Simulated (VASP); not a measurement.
Here is a VASP 6.6.1 calculation.

Contents of INCAR:

```
PREC     = Accurate       # precision mode
ENCUT    = 520            # plane-wave cutoff, eV
EDIFF    = 1E-6           # SCF threshold, eV
ISMEAR   = 0              # smearing method
SIGMA    = 0.15           # smearing width, eV
LREAL    = F              # projectors in reciprocal space
LASPH    = T              # aspherical terms in the spheres
NELM     = 80             # most SCF steps
ALGO     = Fast           # electronic algorithm
ISIF     = 2              # what is computed and relaxed
LWAVE    = F              # write WAVECAR
LCHARG   = T              # write CHGCAR
GGA      = PS             # functional
LELF     = T              # ELF
LVHAR    = T            
NBANDS   = 46             # bands
```

File KPOINTS:

```
Automatic mesh
0
Gamma
  10 10 10
```

POSCAR

```
CoSi2
1.0
    5.3125079440      0.0000000000      0.0000000000
    0.0000000000     -5.3125079440      0.0000000000
    0.0000000000      0.0000000000     -5.3125079440
Co Si
4 8
Direct
   -0.0266204508     -0.0266204508      0.0000000000
    0.5000000000      0.5000000000      0.0000000000
    0.5000000000      0.0000000000      0.5000000000
    0.0000000000      0.5000000000      0.5000000000
    0.2500000000      0.2500000000      0.2500000000
    0.7500000000      0.7500000000      0.2500000000
    0.7500000000      0.2500000000      0.7500000000
    0.2500000000      0.7500000000      0.7500000000
    0.7500000000      0.7500000000      0.7500000000
    0.2500000000      0.2500000000      0.7500000000
    0.2500000000      0.7500000000      0.2500000000
    0.7500000000      0.2500000000      0.2500000000
```

Potentials or basis: VASP PAW PBE potentials, release 64 (Co, Si).

The run is started by

```sh
$ cat potpaw_PBE.64/Co/POTCAR potpaw_PBE.64/Si/POTCAR > POTCAR
$ mpirun -np 1 vasp_std > vasp.out
```

Problem. Predict the band gap on the k mesh.

Solution. Zero (bands 34 and 35 overlap by 1.56 eV).

Problem. What does it give for the pressure?

Solution. 1.1 GPa.

Forces in eV/Å, atoms in the order of the input:
```
Co   2.193 -2.193  0.000
Co  -0.207  0.207  0.000
Co  -0.214 -0.137  0.000
Co   0.137  0.214  0.000
Si  -0.245  0.245  0.187
Si  -0.627  0.627 -0.677
Si  -0.036  0.047 -0.006
Si  -0.047  0.036 -0.006
Si  -0.627  0.627  0.677
Si  -0.245  0.245 -0.187
Si  -0.047  0.036  0.006
Si  -0.036  0.047  0.006
```

Caveat: the cell differs from its parent crystal (atom 1 (Co) moved +0.200 Å towards its neighbour atom 2 (Co) at 3.757 Å); the PAW data sets were made with another functional, which shifts forces and pressure a little. Spin polarisation is off, so any magnetic state and its effect on volume and gap are missing.

Timing: the PBEsol single point behind this (12 atoms in its input) needed 33 min of wall time on one MPI rank of virtual AMD Turin. The host was shared with other jobs, which can slow a run.
